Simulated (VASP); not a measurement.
# LaB6 (Pm-3m) in VASP: notebook

LaB6 is run at these levels: PBE; tasks: single point.

All numbers are computed with VASP 6.6.1; they aren't measurements. Logs are shortened: lines on timing, memory, paths and dates and some standing lists are left out, and cuts for length are marked.

### 1 The cell of the first run

Symmetry: Pm-3m, No. 221, cubic system. Conventional cell: a = 4.157 Å, b = 4.157 Å, c = 4.157 Å, α = 90.00°, β = 90.00°, γ = 90.00°. La (site symmetry m-3m) has 24 B at 3.05 Å and 6 La at 4.16 Å within 4.2 Å. Within 2.2 Å of B (site symmetry 4mm) lie 5 B at 1.64 to 1.78 Å.

### 2 Single point, PBE

INCAR reads:

```
ALGO = Normal ; EDIFF = 1E-6
ENCUT = 500 ; GGA = PE
GGA_COMPAT = False ; ISIF = 2
ISMEAR = 0 ; LASPH = True
LCHARG = False ; LMAXMIX = 6
LREAL = False ; LWAVE = False
NBANDS = 24 ; NELM = 200
PREC = Accurate ; SIGMA = 0.1
```

KPOINTS reads:

```
k-points
0
Gamma
  8 8 8
```

POSCAR reads:

```
LaB6
1.0
    4.1570000000      0.0000000000      0.0000000000
    0.0000000000      4.1570000000      0.0000000000
    0.0000000000      0.0000000000      4.1570000000
La B
1 6
Direct
    0.0000000000      0.0000000000      0.0000000000
    0.1975000000      0.5000000000      0.5000000000
    0.5000000000      0.1975000000      0.5000000000
    0.8025000000      0.5000000000      0.5000000000
    0.5000000000      0.8025000000      0.5000000000
    0.5000000000      0.5000000000      0.1975000000
    0.5000000000      0.5000000000      0.8025000000
```

Potentials or basis: VASP PAW PBE potentials, release 64 (La, B).

Command:

```sh
$ cat potpaw_PBE.64/La/POTCAR potpaw_PBE.64/B/POTCAR > POTCAR
$ mpirun -np 1 vasp_std > vasp.out
```

OUTCAR:

```text
EDIFF = 1E-6
   ENCUT = 500
   GGA = PE
   ISIF = 2
   ISMEAR = 0
   LASPH = True
   LREAL = False
   NELM = 200
   PREC = Accurate

 ion  position               nearest neighbor table
   1  0.000  0.000  0.000-
   2  0.197  0.500  0.500-   4 1.64   3 1.78   5 1.78   6 1.78   7 1.78
   3  0.500  0.197  0.500-   5 1.64   4 1.78   2 1.78   6 1.78   7 1.78
   4  0.803  0.500  0.500-   2 1.64   3 1.78   5 1.78   6 1.78   7 1.78
   5  0.500  0.803  0.500-   3 1.64   2 1.78   4 1.78   6 1.78   7 1.78
   6  0.500  0.500  0.197-   7 1.64   3 1.78   4 1.78   5 1.78   2 1.78
   7  0.500  0.500  0.803-   6 1.64   3 1.78   4 1.78   5 1.78   2 1.78

  LATTYP: Found a simple cubic cell.
 ALAT       =     4.1570000000

  Lattice vectors:

 A1 = (   4.1570000000,   0.0000000000,   0.0000000000)
 A2 = (   0.0000000000,   4.1570000000,   0.0000000000)
 A3 = (   0.0000000000,   0.0000000000,   4.1570000000)

Analysis of symmetry for initial positions (statically):
=====================================================================
 Subroutine PRICEL returns:
 Original cell was already a primitive cell.

 Routine SETGRP: Setting up the symmetry group for a
 simple cubic supercell.

 Subroutine GETGRP returns: Found 48 space group operations
 (whereof 48 operations were pure point group operations)
 out of a pool of 48 trial point group operations.

The static configuration has the point symmetry O_h .

Analysis of symmetry for dynamics (positions and initial velocities):
=====================================================================
 Subroutine PRICEL returns:
 Original cell was already a primitive cell.

 Routine SETGRP: Setting up the symmetry group for a
 simple cubic supercell.

 Subroutine GETGRP returns: Found 48 space group operations
 (whereof 48 operations were pure point group operations)
 out of a pool of 48 trial point group operations.

The dynamic configuration has the point symmetry O_h .

 Subroutine INISYM returns: Found 48 space group operations
 (whereof 48 operations are pure point group operations),
 and found     1 'primitive' translations

----------------------------------------------------------------------------------------

                                     Primitive cell

  volume of cell :      71.8357

  direct lattice vectors                    reciprocal lattice vectors
     4.157000000  0.000000000  0.000000000     0.240558095  0.000000000  0.000000000
     0.000000000  4.157000000  0.000000000     0.000000000  0.240558095  0.000000000
     0.000000000  0.000000000  4.157000000     0.000000000  0.000000000  0.240558095

  length of vectors
     4.157000000  4.157000000  4.157000000     0.240558095  0.240558095  0.240558095

  position of ions in fractional coordinates (direct lattice)
     0.000000000  0.000000000  0.000000000
     0.197500000  0.500000000  0.500000000
     0.500000000  0.197500000  0.500000000
     0.802500000  0.500000000  0.500000000
     0.500000000  0.802500000  0.500000000
     0.500000000  0.500000000  0.197500000
     0.500000000  0.500000000  0.802500000

  ion indices of the primitive-cell ions
   primitive index   ion index
                 1           1
                 2           2
                 3           3
                 4           4
                 5           5
                 6           6
                 7           7

----------------------------------------------------------------------------------------

 KPOINTS: k-points

Automatic generation of k-mesh.
 Grid dimensions read from file:
 generate k-points for:    8    8    8

 Generating k-lattice:

  Cartesian coordinates                     Fractional coordinates (reciprocal lattice)
     0.030069762  0.000000000  0.000000000     0.125000000  0.000000000  0.000000000
     0.000000000  0.030069762  0.000000000     0.000000000  0.125000000  0.000000000
     0.000000000  0.000000000  0.030069762     0.000000000  0.000000000  0.125000000

  Length of vectors
     0.030069762  0.030069762  0.030069762

  Shift w.r.t. Gamma in fractional coordinates (k-lattice)
     0.000000000  0.000000000  0.000000000

 Subroutine IBZKPT returns following result:
 ===========================================

 Found     35 irreducible k-points:

 Following reciprocal coordinates:
            Coordinates               Weight
  0.000000  0.000000  0.000000      1.000000
  0.125000  0.000000  0.000000      6.000000
  0.250000  0.000000  0.000000      6.000000
  0.375000  0.000000  0.000000      6.000000
  0.500000  0.000000  0.000000      3.000000
  0.125000  0.125000  0.000000     12.000000
[... 16 lines left out ...]
  0.375000  0.375000  0.125000     24.000000
  0.500000  0.375000  0.125000     24.000000
 [... further k-points ...]
   k-points           NKPTS =     35   k-points in BZ     NKDIM =     35   number of bands    NBANDS=     24
   number of dos      NEDOS =    301   number of ions     NIONS =      7
   total plane-waves  NPLWV =  27000
   dimension x,y,z NGX =    30 NGY =   30 NGZ =   30
   dimension x,y,z NGXF=    60 NGYF=   60 NGZF=   60
   ions per type =               1   6
   NGX,Y,Z   is equivalent  to a cutoff of  12.00, 12.00, 12.00 a.u.
   NGXF,Y,Z  is equivalent  to a cutoff of  24.00, 24.00, 24.00 a.u.
 SYSTEM =  unknown system
   PREC   = accura    normal or accurate (medium, high low for compatibility)
   ISTART =      0    job   : 0-new  1-cont  2-samecut
   ICHARG =      2    charge: 1-file 2-atom 10-const
   ISPIN  =      1    spin polarized calculation?
   LNONCOLLINEAR =      F non collinear calculations
   LSORBIT =      F    spin-orbit coupling
   LASPH  =      T    aspherical Exc in radial PAW
   ENCUT  =  500.0 eV  36.75 Ry    6.06 a.u.   7.58  7.58  7.58*2*pi/ulx,y,z
   NELM   =    200;   NELMIN=  2; NELMDL= -5     # of ELM steps
   EDIFF  = 0.1E-05   stopping-criterion for ELM
   LREAL  =      F    real-space projection
[... 7 lines left out ...]
   TEBEG  =    0.0;   TEEND  =   0.0 temperature during run
   PSTRESS=    0.0 pullay stress
   NELECT =      29.0000    total number of electrons
   NUPDOWN=      -1.0000    fix difference up-down
   EMIN   =  10.00;   EMAX   =-10.00  energy-range for DOS
   EFERMI =   0.00;   METHOD = LEGACY
   ISMEAR =     0;   SIGMA  =   0.10  broadening in eV -4-tet -1-fermi 0-gaus
   EFERMI_NEDOS =   21; number of points for ismear=-14 and -15
   IALGO  =     38    algorithm
   IMIX   =      4    mixing-type and parameters
     AMIX     =   0.40;   BMIX     =  1.00
     AMIX_MAG =   1.60;   BMIX_MAG =  1.00
  volume/ion in A,a.u.               =      10.26        69.25
  Fermi-wavevector in a.u.,A,eV,Ry     =   1.209932  2.286439 19.918037  1.463934
  Thomas-Fermi vector in A             =   2.345494
   LORBIT       =      0    0 simple, 1 ext, 2 COOP (PROOUT), +10 PAW based schemes
   GGA     = PE    functional components
   LHFCALC =     F    Hartree Fock is set to
   AEXX    =    0.0000 exact exchange contribution
   IVDW    =     0    specifies the selected vdW correction
   LEPSILON=     F    determine dielectric tensor
   LRPA    =     F    only Hartree local field effects (RPA)
 non-spin polarized calculation
 Gauss-broadening in eV      SIGMA  =   0.10
  energy-cutoff  :      500.00
  volume of cell :       71.84
 maximum number of plane-waves:      1856
   NGX = 15   NGY = 15   NGZ = 15

 number of electron      29.0000001 magnetization

 Free energy of the ion-electron system (eV)
  ---------------------------------------------------
  ext. energy  EPLUGINS =         0.00000000
  ---------------------------------------------------
  free energy    TOTEN  =       -49.03630858 eV

  energy without entropy =      -49.03195290  energy(sigma->0) =      -49.03413074

 E-fermi :   8.4617     XC(G=0): -11.2581

 val. band max:        8.4601225723   @ k =   0.2500   0.2500   0.0000
 cond. band min:       8.4912392962   @ k =   0.1250   0.1250   0.0000
 fundamental gap:      0.0311167239
 Fermi energy:         8.4617463961

 k-point     1 :       0.0000    0.0000    0.0000
  band No.  band energies     occupation
      1     -24.5070      2.00000
      2      -8.2349      2.00000
      3      -8.2349      2.00000
      4      -8.2349      2.00000
      5      -6.8350      2.00000
      6       0.6999      2.00000
[... 16 lines left out ...]
     23      10.5623      0.00000
     24      11.6597      0.00000

 k-point     2 :       0.1250    0.0000    0.0000
  band No.  band energies     occupation
      1     -24.5034      2.00000
      2      -8.3874      2.00000
      3      -8.2232      2.00000
      4      -8.2232      2.00000
      5      -6.6696      2.00000
      6      -0.1282      2.00000
[... 16 lines left out ...]
     23      10.6804      0.00000
     24      11.6362      0.00000

 k-point     3 :       0.2500    0.0000    0.0000
  band No.  band energies     occupation
      1     -24.4949      2.00000
      2      -8.6775      2.00000
      3      -8.1948      2.00000
      4      -8.1948      2.00000
      5      -6.3307      2.00000
      6      -1.0971      2.00000
[... 16 lines left out ...]
     23      11.0728      0.00000
     24      11.1541      0.00000

 k-point     4 :       0.3750    0.0000    0.0000
  band No.  band energies     occupation
      1     -24.4863      2.00000
      2      -8.9110      2.00000
      3      -8.1659      2.00000
      4      -8.1659      2.00000
      5      -6.0158      2.00000
      6      -1.7927      2.00000
[... 16 lines left out ...]
     23      10.7190      0.00000
     24      10.7190      0.00000

 k-point     5 :       0.5000    0.0000    0.0000
  band No.  band energies     occupation
      1     -24.4827      2.00000
      2      -8.9976      2.00000
      3      -8.1538      2.00000
      4      -8.1538      2.00000
      5      -5.8821      2.00000
      6      -2.0546      2.00000
[... 16 lines left out ...]
     23      10.7262      0.00000
     24      10.8598      0.00000

 k-point     6 :       0.1250    0.1250    0.0000
  band No.  band energies     occupation
      1     -24.4999      2.00000
      2      -8.4251      2.00000
      3      -8.3000      2.00000
      4      -8.2119      2.00000
      5      -6.5419      2.00000
      6      -0.2841      2.00000
[... 16 lines left out ...]
     23      10.7593      0.00000
     24      11.7871      0.00000
[... 379 lines left out ...]
 k-point    21 :       0.3750    0.2500    0.1250
  band No.  band energies     occupation
      1     -24.4712      2.00000
      2      -8.7431      2.00000
      3      -8.4308      2.00000
      4      -8.2069      2.00000
      5      -6.0800      2.00000
      6      -1.2701      2.00000
[... 16 lines left out ...]
     23      11.1802      0.00000
     24      11.6782      0.00000

 k-point    22 :       0.5000    0.2500    0.1250
  band No.  band energies     occupation
      1     -24.4678      2.00000
      2      -8.8094      2.00000
      3      -8.4061      2.00000
      4      -8.1929      2.00000
      5      -6.0584      2.00000
      6      -1.4341      2.00000
[... 16 lines left out ...]
     23      11.1505      0.00000
     24      12.0929      0.00000

 k-point    23 :       0.3750    0.3750    0.1250
  band No.  band energies     occupation
      1     -24.4630      2.00000
      2      -8.6624      2.00000
      3      -8.5814      2.00000
      4      -8.1779      2.00000
      5      -6.1404      2.00000
      6      -1.0493      2.00000
[... 16 lines left out ...]
     23      11.2980      0.00000
     24      11.9128      0.00000

 k-point    24 :       0.5000    0.3750    0.1250
  band No.  band energies     occupation
      1     -24.4596      2.00000
      2      -8.6927      2.00000
      3      -8.5735      2.00000
      4      -8.1656      2.00000
      5      -6.1718      2.00000
      6      -1.0774      2.00000
[... 16 lines left out ...]
     23      11.5518      0.00000
     24      11.9510      0.00000

 [... further k-points ...]

------------------------ aborting loop because EDIFF is reached ----------------------------------------

  FORCE on cell =-STRESS in cart. coord.  units (eV):
  Direction    XX          YY          ZZ          XY          YZ          ZX
  --------------------------------------------------------------------------------------
  -------------------------------------------------------------------------------------
  Total       -0.3329766     -0.3329766     -0.3329766      0.0000000      0.0000000      0.0000000
  in kB       -7.4264997     -7.4264997     -7.4264997      0.0000000      0.0000000      0.0000000
  external PRESSURE =      -7.4264997 kB  Pullay stress =       0.0000000 kB

 VOLUME and BASIS-vectors are now :
 -----------------------------------------------------------------------------
  energy-cutoff  :      500.00
  volume of cell :       71.84
      direct lattice vectors                 reciprocal lattice vectors
     4.157000000  0.000000000  0.000000000     0.240558095  0.000000000  0.000000000
     0.000000000  4.157000000  0.000000000     0.000000000  0.240558095  0.000000000
     0.000000000  0.000000000  4.157000000     0.000000000  0.000000000  0.240558095

 POSITION                                       TOTAL-FORCE (eV/Angst)
 -----------------------------------------------------------------------------------
      0.00000      0.00000      0.00000         0.000000     -0.000000      0.000000
      0.82101      2.07850      2.07850         0.599253      0.000000     -0.000000
      2.07850      0.82101      2.07850         0.000000      0.599253      0.000000
      3.33599      2.07850      2.07850        -0.599253     -0.000000      0.000000
      2.07850      3.33599      2.07850         0.000000     -0.599253     -0.000000
      2.07850      2.07850      0.82101         0.000000      0.000000      0.599253
      2.07850      2.07850      3.33599         0.000000     -0.000000     -0.599253
 -----------------------------------------------------------------------------------
    total drift:                                0.000000      0.000000     -0.000000

  FREE ENERGIE OF THE ION-ELECTRON SYSTEM (eV)
  ---------------------------------------------------
  free  energy   TOTEN  =       -49.0363085816 eV

  energy  without entropy=      -49.0319528950  energy(sigma->0) =      -49.03413074
```

It took 2.4 min on 1 thread of Intel Xeon (Emerald Rapids), shared host; peak memory 0.21 GiB.

What came out:

* Free energy: -49.0363 eV
* Pressure: -0.7 GPa
* Largest force: 0.599 eV/Å
* Band gap on the k mesh: zero (an odd number of electrons rules out a gap without spin polarisation)

Forces on the atoms (eV/Å):
```
La   0.000  0.000  0.000
B    0.599  0.000  0.000
B    0.000  0.599  0.000
B   -0.599  0.000  0.000
B    0.000 -0.599  0.000
B    0.000  0.000  0.599
B    0.000  0.000 -0.599
```

Caveat: spin-orbit coupling is left out, which moves the levels of the heavy elements; an odd number of electrons without spin polarisation forces a metal; a magnetic or distorted state may lie lower.

### 3 Single point, PBE

INCAR reads:

```
SYSTEM = LaB6
PREC = Accurate
ENCUT = 500
EDIFF = 1E-6
ISMEAR = 0
SIGMA = 0.1
LREAL = .False.
LASPH = .True.
NELM = 200
ALGO = Normal
ISIF = 2
LWAVE = .False.
LCHARG = .True.
GGA = PE
LELF = .True.
LVHAR = .True.
NBANDS = 24
GGA_COMPAT = .False.
LMAXMIX = 6
```

KPOINTS reads:

```
Automatic mesh
0
Gamma
  8 8 8
  0 0 0
```

POSCAR is that of step 2.

Potentials or basis: VASP PAW PBE potentials, release 64 (La, B).

Command:

```sh
$ cat potpaw_PBE.64/La/POTCAR potpaw_PBE.64/B/POTCAR > POTCAR
$ mpirun -np 1 vasp_std > vasp.out
```

Run time: 59 s. Hardware: 1 thread of Intel Xeon 8481C, shared host; peak memory 0.21 GiB.

The run converged. Its results:

| Property | Result |
| --- | --- |
| Free energy | -49.0363 eV |
| Pressure | -0.7 GPa |
| Largest force | 0.599 eV/Å |
| Band gap on the k mesh | zero (an odd number of electrons rules out a gap without spin polarisation) |

Forces in eV/Å, atoms in the order of the input:
```
La   0.000  0.000  0.000
B    0.599  0.000  0.000
B    0.000  0.599  0.000
B   -0.599  0.000  0.000
B    0.000 -0.599  0.000
B    0.000  0.000  0.599
B    0.000  0.000 -0.599
```

Levels at points of the mesh, in eV from the Fermi level:
| k point | band 10 | band 11 | band 12 | band 13 | band 14 | band 15 | band 16 | band 17 | band 18 | band 19 |
| --- | --- | --- | --- | --- | --- | --- | --- | --- | --- | --- |
| (0.00, 0.00, 0.00) | -6.95 | -6.95 | -1.67 | -1.67 | -1.67 | 0.25 | 0.25 | 0.25 | 1.57 | 1.57 |
| (0.50, 0.00, 0.00) | -6.46 | -3.33 | -3.33 | -3.13 | -2.41 | -1.28 | 1.56 | 1.65 | 1.65 | 2.01 |
| (0.50, 0.50, 0.00) | -6.06 | -4.32 | -4.32 | -2.81 | -2.81 | 1.10 | 1.10 | 2.03 | 2.06 | 2.06 |
| (0.50, 0.50, 0.50) | -4.61 | -4.61 | -2.29 | -2.29 | -2.29 | 1.60 | 1.84 | 1.84 | 1.84 | 1.86 |

Caveat: spin-orbit coupling is left out, which moves the levels of the heavy elements; an odd number of electrons without spin polarisation forces a metal; a magnetic or distorted state may lie lower.

### 4 Single point, PBE

INCAR reads:

```
SYSTEM = LaB6
PREC = Accurate
ENCUT = 500
EDIFF = 1E-6
ISMEAR = 0
SIGMA = 0.1
LREAL = .FALSE.
LASPH = .TRUE.
NELM = 200
ALGO = Normal
ISIF = 2
LWAVE = .FALSE.
LCHARG = .FALSE.
GGA = PE
NBANDS = 24
GGA_COMPAT = .FALSE.
LMAXMIX = 6
```

KPOINTS reads:

```
regular mesh
0
G
  6 6 6
  0 0 0
```

POSCAR is that of step 3.

Command:

```sh
$ cat potpaw_PBE.64/La/POTCAR potpaw_PBE.64/B/POTCAR > POTCAR
$ mpirun -np 1 vasp_std > vasp.out
```

It took 44 s on 1 thread of Intel Xeon 8481C, shared host; peak memory 0.19 GiB.

The run converged. Its results:

- Free energy: -49.0262 eV
- Pressure: -0.7 GPa
- Largest force: 0.579 eV/Å
- Band gap on the k mesh: zero (an odd number of electrons rules out a gap without spin polarisation)

Forces in eV/Å, atoms in the order of the input:
```
La   0.000  0.000  0.000
B    0.579  0.000  0.000
B    0.000  0.579  0.000
B   -0.579  0.000  0.000
B    0.000 -0.579  0.000
B    0.000  0.000  0.579
B    0.000  0.000 -0.579
```

Levels at points of the mesh, in eV from the Fermi level:
```tsv
k point	band 12	band 13	band 14	band 15	band 16	band 17
(0.00, 0.00, 0.00)	-1.78	-1.78	-1.78	0.15	0.15	0.15
(0.50, 0.00, 0.00)	-3.43	-3.23	-2.51	-1.38	1.47	1.55
(0.50, 0.50, 0.00)	-4.43	-2.91	-2.91	1.01	1.01	1.94
(0.50, 0.50, 0.50)	-2.39	-2.39	-2.39	1.51	1.74	1.74
```

Caveat: spin-orbit coupling is left out, which moves the levels of the heavy elements; an odd number of electrons without spin polarisation forces a metal; a magnetic or distorted state may lie lower.

The gap in the log of VASP goes by the Fermi energy; the results here count the filled bands.